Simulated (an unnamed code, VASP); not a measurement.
GaP in VASP and in the unnamed code

```xyz
6
Lattice="3.8545 0.0000 0.0000 0.0000 5.4511 0.0000 0.0000 0.0000 19.8545" Properties=species:S:1:pos:R:3 pbc="T T T"
Ga    0.9636    0.4856    8.3369
Ga    2.8909    3.6236    9.9272
Ga    0.9636    0.4853   11.5178
P     2.8909    4.7663    7.8005
P     0.9636    2.2264    9.9273
P     2.8909    4.7660   12.0538
```

Alike in both runs: task single point; functional r2SCAN; k mesh 7 × 5 × 1; occupations fermi-dirac, width 0.02 eV; no spin polarisation.

```csv
,VASP,unnamed code
version,VASP 6.6.1,unnamed code
potentials or method,"VASP PAW PBE potentials, release 64 (Ga_d, P)","PAW with the unnamed code's default frozen-core files, scalar-relativistic"
plane-wave cutoff (eV),520,500
valence electrons in the cell,54,54
```

```csv
,VASP,unnamed code,unnamed code less VASP
gap on the k mesh at the Fermi level (eV),0.84,0.84,-0.003
rms of the force components (eV/Å),0.007,0.001,-0.0059
```

VASP's potentials were made for PBE, not for r2SCAN. With one functional, cell and mesh, what is left measures potentials, basis and numerics. The unnamed code's warnings: xc potential rough in thin density.

Run times:

- unnamed code: 69 s of wall time on 2 threads of an Intel Xeon 6975P-C (Granite Rapids), started by `dft run input.yaml --threads 2 --pin off --max-ram 4096MiB --backend cpu --events-out ev --progress --plain --runs-dir out`.

Each run was timed once on a host shared with other jobs, which can slow it. A run may also have computed things that aren't shown. The unnamed code was a development build. These times show the scale of the cost.
